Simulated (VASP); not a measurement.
Runs of VASP 6.6.1 on Fe. The structure is that of space group Im-3m (No. 229), or close to it. The cells are those of the table. 

```csv
level,cell,gap on the mesh (eV),pressure (GPa),moment (μB)
revPBE,"a = 2.850, b = 2.468, c = 2.468 Å, angles 70.5, 54.7, 54.7°, 1 atom",none,(b),(c)
PBEsol+D3(BJ),"a = 2.767, b = 2.397, c = 2.397 Å, angles 70.5, 54.7, 54.7°, 1 atom",none,-1.2,2.04
revPBE+D3(BJ),"a = 2.800, b = 2.425, c = 2.425 Å, angles 70.5, 54.7, 54.7°, 1 atom",none,-0.3,2.11
PBEsol+D3(BJ),"a = 2.763, b = 2.393, c = 2.393 Å, angles 70.5, 54.7, 54.7°, 1 atom",none,-0.2,(a)
revPBE+D4,"a = 2.809, b = 2.433, c = 2.433 Å, angles 70.5, 54.7, 54.7°, 1 atom",none,-0.1,2.12
```

Alike in all rows: task single point; potentials or basis VASP PAW PBE potentials, release 64 (Fe); spin collinear, ferromagnetic start; k mesh 13 × 13 × 13; cutoff (eV) 520; smearing fermi-dirac 0.05 eV.

Fill in the values left out.

(a) 2.03; (b) 0.1; (c) 2.20.

Caveats: the PAW data sets were made with another functional, which shifts forces and pressure a little; three body term missing (at least some runs).

A gap of «none» marks levels without a gap at the run's occupations.

Wall time of the runs: revPBE+D3(BJ) single point, 10 s; revPBE+D4 single point, 33 s; PBEsol+D3(BJ) single point (2 runs), 53 to 64 s each; revPBE single point, 2.5 min. They ran on one MPI rank of various Intel Xeon processors. The times give a sense of scale, and aren't a controlled comparison. The hosts were shared with other jobs, which can slow a run.
